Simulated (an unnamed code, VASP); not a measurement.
## Cd4HgAs3 in VASP and in the unnamed code

The input POSCAR:

```
Cd4HgAs3
1.0
    4.3252850000      0.0000000000      0.0000000000
    0.0000000000      4.3252850000      0.0000000000
    0.0000000000      0.0000000000     10.3704930000
Hg Cd As
1 4 3
Direct
    0.0000000000      0.0000000000      0.5000000000
    0.0000000000      0.5000000000      0.1632300000
    0.5000000000      0.0000000000      0.1632300000
    0.0000000000      0.5000000000      0.8367700000
    0.5000000000      0.0000000000      0.8367700000
    0.5000000000      0.5000000000      0.3015000000
    0.5000000000      0.5000000000      0.6985000000
    0.0000000000      0.0000000000      0.0000000000
```

File INCAR.step1:

```
SYSTEM = Cd4HgAs3
  PREC = Accurate
  ENCUT = 520
  EDIFF = 1E-5
  ISMEAR = -1
  SIGMA = 0.0949
  LREAL = .False.
  LASPH = .True.
  NELM = 60
  ALGO = Normal
  ISIF = 2
  LWAVE = .True.
  LCHARG = .False.
  GGA = PE
  NBANDS = 48
```

File INCAR.step2:

```
SYSTEM = Cd4HgAs3
  PREC = Accurate
  ENCUT = 520
  EDIFF = 1E-6
  ISMEAR = -1
  SIGMA = 0.0949
  LREAL = .False.
  LASPH = .True.
  NELM = 60
  ALGO = Normal
  ISIF = 2
  LWAVE = .False.
  LCHARG = .False.
  GGA = PE
  LHFCALC = .True.
  HFSCREEN = 0.2079
  PRECFOCK = Fast
  ISTART = 1
  NBANDS = 48
```

KPOINTS

```
regular mesh
0
Gamma
  3 3 1
  0 0 0
```

Input for the unnamed code:

```yaml
crystal:
  lattice:
    - [4.325285, 0.0, 0.0]
    - [0.0, 4.325285, 0.0]
    - [0.0, 0.0, 10.370493]
  atoms:
    - { symbol: Hg, position: [0.0, 0.0, 0.5] }
    - { symbol: Cd, position: [0.0, 0.5, 0.16323] }
    - { symbol: Cd, position: [0.5, 0.0, 0.16323] }
    - { symbol: Cd, position: [0.0, 0.5, 0.83677] }
    - { symbol: Cd, position: [0.5, 0.0, 0.83677] }
    - { symbol: As, position: [0.5, 0.5, 0.3015] }
    - { symbol: As, position: [0.5, 0.5, 0.6985] }
    - { symbol: As, position: [0.0, 0.0, 0.0] }
  symmetry: { tolerance: 0.0003 }
kpoints:
  mp_grid: { grid: [3, 3, 1], shift: [0, 0, 0] }
magnetization:
  spin_polarized: false
scf:
  occupations: { method: fermi_dirac, width: 0.0949 }
hamiltonian:
  pseudopotentials: { kind: paw }
  xc: hse06
basis:
  ecutwfc: 420
  fft_grid_basis: typed
output:
  forces: true
  stress: true
  eigenvalues: true
  bader: true
  populations: true
  elf: true
  write_potential: true
  volumetric_format: npy
  dos:
    e_range: [-12, 8]
    de: 0.05
    projected: { site_lists: { As: [As], Cd: [Cd], Hg: [Hg] } }
    method: { smearing: { sigma: 0.1, scheme: gaussian } }
```

Alike in both runs: task single point; functional HSE06; k mesh 3 × 3 × 1; occupations fermi-dirac, width 0.0949 eV; no spin polarisation.

|  | VASP | unnamed code |
| --- | --- | --- |
| version | VASP 6.6.1 | unnamed code |
| potentials or method | VASP PAW PBE potentials, release 64 (Hg, Cd, As) | PAW plane waves |
| plane-wave cutoff (eV) | 520 | 420 |
| valence electrons in the cell | 75 | 145 |

|  | VASP | unnamed code | unnamed code less VASP |
| --- | --- | --- | --- |
| pressure (GPa) | 8.2 | 8.0 | -0.20 |
| traceless stress, the component that is largest in VASP (GPa) | -1.42 | -1.31 | +0.113 |
| rms of the force components (eV/Å) | 0.346 | 0.334 | -0.0119 |

Atom by atom the forces differ by 0.012 eV/Å (rms over components). The functional is the same, so the differences come from potentials, cutoffs and numerics. VASP's potentials hold 75 valence electrons a cell and the unnamed code's 145, so a difference there can come from the potentials and not from the codes. The unnamed code's warnings: filled band counts differ across k points, stress exchange threshold loose, stress scf threshold loose.

The k mesh is coarse, so the values compare programs but aren't converged. Spin-orbit coupling is off throughout.
